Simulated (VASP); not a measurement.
# YF (R-3m) in VASP: single point with PBE

Aim: the single point of YF with PBE.

Program: VASP 6.6.1. These are calculated values, not measurements. Logs are shortened: lines on timing, memory, paths and dates and some standing lists are left out, and cuts for length are marked.

## Step 1: The cell of the first run

It takes space group R-3m (No. 166, trigonal). Conventional cell: a = 2.972 Å, b = 2.972 Å, c = 14.199 Å, α = 90.00°, β = 90.00°, γ = 120.00°. Y (site symmetry -3m) has 6 F at 2.92 Å and 6 Y at 2.97 Å within 3.9 Å. Within 3.9 Å of F (site symmetry -3m) lie 6 Y at 2.92 Å and 6 F at 2.97 Å.

## Step 2: Single point, PBE

INCAR

```
SYSTEM = YF
PREC = Accurate ; ENCUT = 600
EDIFF = 1E-6 ; ISMEAR = 0
SIGMA = 0.1 ; LREAL = .FALSE.
LASPH = .TRUE. ; NELM = 120
ALGO = Normal ; ISIF = 2
LWAVE = .FALSE. ; LCHARG = .FALSE.
GGA = PE ; NBANDS = 16
GGA_COMPAT = .FALSE.
```

KPOINTS

```
Automatic mesh
0
G
  6 6 6
  0 0 0
```

POSCAR

```
YF
1.0
    1.4859603615      0.8579196147      4.7330589292
   -1.4859603615      0.8579196147      4.7330589292
    0.0000000000     -1.7158392294      4.7330589292
Y F
1 1
Direct
    0.0000000000      0.0000000000      0.0000000000
    0.5000000000      0.5000000000      0.5000000000
```

Potentials or basis: VASP PAW PBE potentials, release 64 (Y_sv, F).

Run with:

```console
> cat potpaw_PBE.64/Y_sv/POTCAR potpaw_PBE.64/F/POTCAR > POTCAR
> mpirun -np 1 vasp_std > vasp.out
```

OUTCAR:

```text
SYSTEM = YF
   PREC = Accurate
   ENCUT = 600
   EDIFF = 1E-6
   ISMEAR = 0
   LREAL = .FALSE.
   LASPH = .TRUE.
   NELM = 120
   ISIF = 2
   GGA = PE

 ion  position               nearest neighbor table
   1  0.000  0.000  0.000-   2 2.92   2 2.92   2 2.92   2 2.92   2 2.92   2 2.92
   2  0.500  0.500  0.500-   1 2.92   1 2.92   1 2.92   1 2.92   1 2.92   1 2.92

  LATTYP: Found a trigonal (rhomboedric) cell.
 ALAT       =     5.0344762477
 COS(alpha) =     0.8257648184

  Lattice vectors:

 A1 = (   1.4859603615,   0.8579196147,   4.7330589292)
 A2 = (  -1.4859603615,   0.8579196147,   4.7330589292)
 A3 = (   0.0000000000,  -1.7158392294,   4.7330589292)

Analysis of symmetry for initial positions (statically):
=====================================================================
 Subroutine PRICEL returns:
 Original cell was already a primitive cell.

 Routine SETGRP: Setting up the symmetry group for a
 trigonal (rhombohedral) supercell.

 Subroutine GETGRP returns: Found 12 space group operations
 (whereof 12 operations were pure point group operations)
 out of a pool of 12 trial point group operations.

The static configuration has the point symmetry D_3d.

Analysis of symmetry for dynamics (positions and initial velocities):
=====================================================================
 Subroutine PRICEL returns:
 Original cell was already a primitive cell.

 Routine SETGRP: Setting up the symmetry group for a
 trigonal (rhombohedral) supercell.

 Subroutine GETGRP returns: Found 12 space group operations
 (whereof 12 operations were pure point group operations)
 out of a pool of 12 trial point group operations.

The dynamic configuration has the point symmetry D_3d.

 Subroutine INISYM returns: Found 12 space group operations
 (whereof 12 operations are pure point group operations),
 and found     1 'primitive' translations

----------------------------------------------------------------------------------------

                                     Primitive cell

  volume of cell :      36.2032

  direct lattice vectors                    reciprocal lattice vectors
     1.485960362  0.857919615  4.733058929     0.336482731  0.194268395  0.070426618
    -1.485960362  0.857919615  4.733058929    -0.336482731  0.194268395  0.070426618
     0.000000000 -1.715839229  4.733058929     0.000000000 -0.388536790  0.070426618

  length of vectors
     5.034476248  5.034476248  5.034476248     0.394868011  0.394868011  0.394868011

  position of ions in fractional coordinates (direct lattice)
     0.000000000  0.000000000  0.000000000
     0.500000000  0.500000000  0.500000000

  ion indices of the primitive-cell ions
   primitive index   ion index
                 1           1
                 2           2

----------------------------------------------------------------------------------------

 KPOINTS: Automatic mesh

Automatic generation of k-mesh.
 Grid dimensions read from file:
 generate k-points for:    6    6    6

 Generating k-lattice:

  Cartesian coordinates                     Fractional coordinates (reciprocal lattice)
     0.056080455  0.032378066  0.011737770     0.166666667 -0.000000000 -0.000000000
    -0.056080455  0.032378066  0.011737770    -0.000000000  0.166666667 -0.000000000
     0.000000000 -0.064756132  0.011737770    -0.000000000 -0.000000000  0.166666667

  Length of vectors
     0.065811335  0.065811335  0.065811335

  Shift w.r.t. Gamma in fractional coordinates (k-lattice)
     0.000000000  0.000000000  0.000000000

 Subroutine IBZKPT returns following result:
 ===========================================

 Found     32 irreducible k-points:

 Following reciprocal coordinates:
            Coordinates               Weight
  0.000000  0.000000  0.000000      1.000000
  0.166667 -0.000000 -0.000000      6.000000
  0.333333  0.000000  0.000000      6.000000
  0.500000  0.000000 -0.000000      3.000000
  0.166667  0.166667 -0.000000      6.000000
  0.333333  0.166667  0.000000     12.000000
[... 16 lines left out ...]
  0.500000  0.500000  0.166667      6.000000
 -0.333333  0.500000  0.166667     12.000000
 [... further k-points ...]
   k-points           NKPTS =     32   k-points in BZ     NKDIM =     32   number of bands    NBANDS=     16
   number of dos      NEDOS =    301   number of ions     NIONS =      2
   total plane-waves  NPLWV =  64000
   dimension x,y,z NGX =    40 NGY =   40 NGZ =   40
   dimension x,y,z NGXF=    80 NGYF=   80 NGZF=   80
   ions per type =               1   1
   NGX,Y,Z   is equivalent  to a cutoff of  13.21, 13.21, 13.21 a.u.
   NGXF,Y,Z  is equivalent  to a cutoff of  26.42, 26.42, 26.42 a.u.
 SYSTEM =  YF
   PREC   = accura    normal or accurate (medium, high low for compatibility)
   ISTART =      0    job   : 0-new  1-cont  2-samecut
   ICHARG =      2    charge: 1-file 2-atom 10-const
   ISPIN  =      1    spin polarized calculation?
   LNONCOLLINEAR =      F non collinear calculations
   LSORBIT =      F    spin-orbit coupling
   LASPH  =      T    aspherical Exc in radial PAW
   ENCUT  =  600.0 eV  44.10 Ry    6.64 a.u.  10.06 10.06 10.06*2*pi/ulx,y,z
   NELM   =    120;   NELMIN=  2; NELMDL= -5     # of ELM steps
   EDIFF  = 0.1E-05   stopping-criterion for ELM
   LREAL  =      F    real-space projection
   EDIFFG = 0.1E-04   stopping-criterion for IOM
   NSW    =      0    number of steps for IOM
   IBRION =     -1    ionic relax: 0-MD 1-quasi-New 2-CG
   NFREE  =      0    steps in history (QN), initial steepest desc. (CG)
   ISIF   =      2    stress and relaxation
   ISYM   =      2    0-nonsym 1-usesym 2-fastsym
   POTIM  = 0.5000    time-step for ionic-motion
   TEBEG  =    0.0;   TEEND  =   0.0 temperature during run
   PSTRESS=    0.0 pullay stress
   NELECT =      18.0000    total number of electrons
   NUPDOWN=      -1.0000    fix difference up-down
   EMIN   =  10.00;   EMAX   =-10.00  energy-range for DOS
   EFERMI =   0.00;   METHOD = LEGACY
   ISMEAR =     0;   SIGMA  =   0.10  broadening in eV -4-tet -1-fermi 0-gaus
   EFERMI_NEDOS =   21; number of points for ismear=-14 and -15
   IALGO  =     38    algorithm
   IMIX   =      4    mixing-type and parameters
     AMIX     =   0.40;   BMIX     =  1.00
     AMIX_MAG =   1.60;   BMIX_MAG =  1.00
  volume/ion in A,a.u.               =      18.10       122.16
  Fermi-wavevector in a.u.,A,eV,Ry     =   1.296930  2.450843 22.885387  1.682028
  Thomas-Fermi vector in A             =   2.428355
   LORBIT       =      0    0 simple, 1 ext, 2 COOP (PROOUT), +10 PAW based schemes
   GGA     = PE    functional components
   LHFCALC =     F    Hartree Fock is set to
   AEXX    =    0.0000 exact exchange contribution
   IVDW    =     0    specifies the selected vdW correction
   LEPSILON=     F    determine dielectric tensor
   LRPA    =     F    only Hartree local field effects (RPA)
 non-spin polarized calculation
 Gauss-broadening in eV      SIGMA  =   0.10
  energy-cutoff  :      600.00
  volume of cell :       36.20
 maximum number of plane-waves:      1224
   NGX = 21   NGY = 21   NGZ = 21

 number of electron      18.0000002 magnetization

 Free energy of the ion-electron system (eV)
  ---------------------------------------------------
  ext. energy  EPLUGINS =         0.00000000
  ---------------------------------------------------
  free energy    TOTEN  =       -11.09374204 eV

  energy without entropy =      -11.08494584  energy(sigma->0) =      -11.08934394

 E-fermi :   3.7580     XC(G=0):  -9.9145

 val. band max:        3.6286254718   @ k =  -0.3333  -0.3333   0.1667
 cond. band min:       3.7812556190   @ k =  -0.3333   0.5000   0.3333
 fundamental gap:      0.1526301473
 Fermi energy:         3.7580050894

 k-point     1 :       0.0000    0.0000    0.0000
  band No.  band energies     occupation
      1     -39.3868      2.00000
      2     -19.9119      2.00000
      3     -19.5092      2.00000
      4     -18.2017      2.00000
      5     -18.2017      2.00000
      6      -2.0119      2.00000
[... 8 lines left out ...]
     15      10.1923      0.00000
     16      15.1988      0.00000

 k-point     2 :       0.1667   -0.0000   -0.0000
  band No.  band energies     occupation
      1     -39.2967      2.00000
      2     -19.8889      2.00000
      3     -19.3942      2.00000
      4     -18.7527      2.00000
      5     -18.3268      2.00000
      6      -2.0484      2.00000
[... 8 lines left out ...]
     15      12.2684      0.00000
     16      16.0748      0.00000

 k-point     3 :       0.3333    0.0000    0.0000
  band No.  band energies     occupation
      1     -39.1107      2.00000
      2     -20.0619      2.00000
      3     -19.5288      2.00000
      4     -19.1494      2.00000
      5     -18.5668      2.00000
      6      -2.1313      2.00000
[... 8 lines left out ...]
     15      12.8599      0.00000
     16      15.3199      0.00000

 k-point     4 :       0.5000    0.0000   -0.0000
  band No.  band energies     occupation
      1     -39.0145      2.00000
      2     -20.4333      2.00000
      3     -19.5689      2.00000
      4     -19.0429      2.00000
      5     -18.6822      2.00000
      6      -2.3657      2.00000
[... 8 lines left out ...]
     15      12.6820      0.00000
     16      14.7817      0.00000
[... 324 lines left out ...]
 k-point    22 :      -0.1667    0.3333    0.1667
  band No.  band energies     occupation
      1     -39.0151      2.00000
      2     -20.1585      2.00000
      3     -19.5348      2.00000
      4     -19.1350      2.00000
      5     -18.9859      2.00000
      6      -2.0066      2.00000
[... 8 lines left out ...]
     15      14.3589      0.00000
     16      15.7255      0.00000

 k-point    23 :       0.5000    0.5000    0.1667
  band No.  band energies     occupation
      1     -39.1104      2.00000
      2     -19.8616      2.00000
      3     -19.8362      2.00000
      4     -19.0571      2.00000
      5     -18.5678      2.00000
      6      -1.8918      2.00000
[... 8 lines left out ...]
     15      12.2309      0.00000
     16      16.1816      0.00000

 k-point    24 :      -0.3333    0.5000    0.1667
  band No.  band energies     occupation
      1     -39.0149      2.00000
      2     -20.0750      2.00000
      3     -19.6985      2.00000
      4     -19.0895      2.00000
      5     -18.9597      2.00000
      6      -1.8595      2.00000
[... 8 lines left out ...]
     15      13.7007      0.00000
     16      15.3112      0.00000

 [... further k-points ...]
[... 5 lines left out ...]
  --------------------------------------------------------------------------------------
  -------------------------------------------------------------------------------------
  Total        5.5732019      5.5732019     -7.2647430      0.0000000      0.0000000      0.0000000
  in kB      246.6427612    246.6427612   -321.5021273      0.0000000      0.0000000      0.0000000
  external PRESSURE =      57.2611317 kB  Pullay stress =       0.0000000 kB

 VOLUME and BASIS-vectors are now :
 -----------------------------------------------------------------------------
  energy-cutoff  :      600.00
  volume of cell :       36.20
      direct lattice vectors                 reciprocal lattice vectors
     1.485960362  0.857919615  4.733058929     0.336482731  0.194268395  0.070426618
    -1.485960362  0.857919615  4.733058929    -0.336482731  0.194268395  0.070426618
     0.000000000 -1.715839229  4.733058929     0.000000000 -0.388536790  0.070426618

 POSITION                                       TOTAL-FORCE (eV/Angst)
 -----------------------------------------------------------------------------------
      0.00000      0.00000      0.00000         0.000000      0.000000      0.000000
      0.00000      0.00000      7.09959         0.000000     -0.000000     -0.000000
 -----------------------------------------------------------------------------------
    total drift:                               -0.000000      0.000000     -0.000000

  FREE ENERGIE OF THE ION-ELECTRON SYSTEM (eV)
  ---------------------------------------------------
  free  energy   TOTEN  =       -11.0937420379 eV

  energy  without entropy=      -11.0849458374  energy(sigma->0) =      -11.08934394
```

Wall time 48 s (1 thread of Intel Xeon 8481C, shared host); peak memory 0.28 GiB.

Results:

```
Free energy            : -11.0937 eV
Pressure               : 5.7 GPa
Band gap on the k mesh : zero (bands 9 and 10 overlap by 1.51 eV)
```

Stress tensor (GPa, compression positive):
```
 24.66   0.00   0.00
  0.00  24.66   0.00
  0.00   0.00 -32.15
```

Caveat: the k points lie up to 0.41 Å⁻¹ apart, too coarse for converged energies and pressures of a metal.

The gap in the log of VASP goes by the Fermi energy; the results here count the filled bands.